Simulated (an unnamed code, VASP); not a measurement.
## Two plane-wave programs on AsSe3

```
As Se
1.0
     2.75780    0.00000    0.00000
     0.00000    2.75780    0.00000
     0.00000    0.00000   12.27648
As Se
1 3
Direct
  0.00000 0.00000 0.00000
  0.00000 0.00000 0.21821
  0.00000 0.00000 0.50000
  0.00000 0.00000 0.78179
```

Change from the starting cell: species swapped into the AgTe3 type (P4/mmm, No. 123).

Alike in both runs: task relaxation of cell and atoms; functional PBE; k mesh 16 × 16 × 4; occupations gaussian, width 0.1 eV; no spin polarisation.

```csv
,VASP,unnamed code
version,VASP 6.6.1,unnamed code
potentials or method,"VASP PAW PBE potentials, release 64 (As, Se)","scalar-relativistic, plane waves, PAW"
plane-wave cutoff (eV),500,420
valence electrons in the cell,23,63
```

|  | VASP | unnamed code | unnamed code less VASP |
| --- | --- | --- | --- |
| gap on the k mesh at the Fermi level, each at its own relaxed structure (eV) | none | none | - |
| relaxed volume (Å³/atom) | 23.40 | 23.25 | -0.145 |
| relaxed length of the cell vector where the two differ most in proportion (Å) | 12.368 | 12.290 | -0.0773 |

A gap of «none» marks a metal or a gap that the smearing closes. VASP's potentials hold 23 valence electrons a cell and the unnamed code's 63, so a difference there can come from the potentials and not from the codes.

Noted on VASP's run: too few bands were computed for a metal, which touches its energy and stress.

Run times:

|  | VASP | unnamed code |
| --- | --- | --- |
| wall time | not given | 104 s |
| run on | 1 core | 1 thread |
| processor | virtual AMD Turin | Arm Neoverse V2 |
| launch command | `mpirun -np 1 vasp_std > vasp.out` | `dft run input.yaml --threads 1 --pin off --max-ram 2560MiB --backend cpu --events-out ev --progress --plain --runs-dir out` |

Each run was timed once on a shared host, so it is rough. The unnamed code's time covers its whole relaxation, of 4 steps. The unnamed code was a development build. These times show the scale of the cost.
